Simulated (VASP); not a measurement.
Wanted: the native input for a VASP 6.6.1 run.

```yaml
Task: single point
Functional: PBE
Potentials_or_basis: VASP PAW PBE potentials, release 64 (Sn_d, Y_sv)
Cutoff: 400 eV
k_mesh: 3 × 3 × 2
Occupations: methfessel-paxton, width 0.15 eV
Spin: no spin polarisation
Dipole_correction: no
Further_INCAR_settings: ALGO = Normal; EDIFF = 1e-06; NBANDS = 55
```

The structure of Y2Sn5 lies in POSCAR:

```
Y2Sn5
1.0
    4.6652950000      0.0000000000      0.0000000000
    0.0000000000      4.6652950000      0.0000000000
    0.0000000000      0.0000000000      9.3305900000
Sn Y
5 2
Direct
    0.0113581242      0.5000474782      0.2485431254
    0.5115560752      0.0001573320      0.2477591449
    0.4895263858      0.5000050372     -0.0048810418
   -0.3823959685      0.5000217564      0.5728517704
    0.4725894075      0.0000484428      0.7529368454
   -0.0131575817      0.0000107174     -0.0021620283
    0.0415562146      0.0000115748      0.4916746958
```

These files were run (other wordings do the same):

INCAR

```
PREC = Accurate
ENCUT = 400
EDIFF = 1E-6
ISMEAR = 1
SIGMA = 0.15
LREAL = F
LASPH = T
NELM = 120
ALGO = Normal
ISIF = 2
LWAVE = F
LCHARG = F
GGA = PE
NBANDS = 55
GGA_COMPAT = F
```

KPOINTS

```
regular mesh
0
Gamma
  3 3 2
```

Potentials or basis: VASP PAW PBE potentials, release 64 (Sn_d, Y_sv).

Run with:

```bash
$ cat potpaw_PBE.64/Sn_d/POTCAR potpaw_PBE.64/Y_sv/POTCAR > POTCAR
$ mpirun -np 1 vasp_std > vasp.out
```

It gave:

| Quantity | Value |
| --- | --- |
| Pressure | -1.1 GPa |
| Largest force | 0.722 eV/Å |
| Band gap on the k mesh | zero (bands 46 and 47 overlap by 0.12 eV) |

Caveat: the k points lie up to 0.45 Å⁻¹ apart; spin-orbit coupling is left out, which moves the levels of the heavy elements.

Wall time 63 s on 1 thread of Intel Xeon 8481C, with other jobs on the host, peak memory 0.26 GiB.
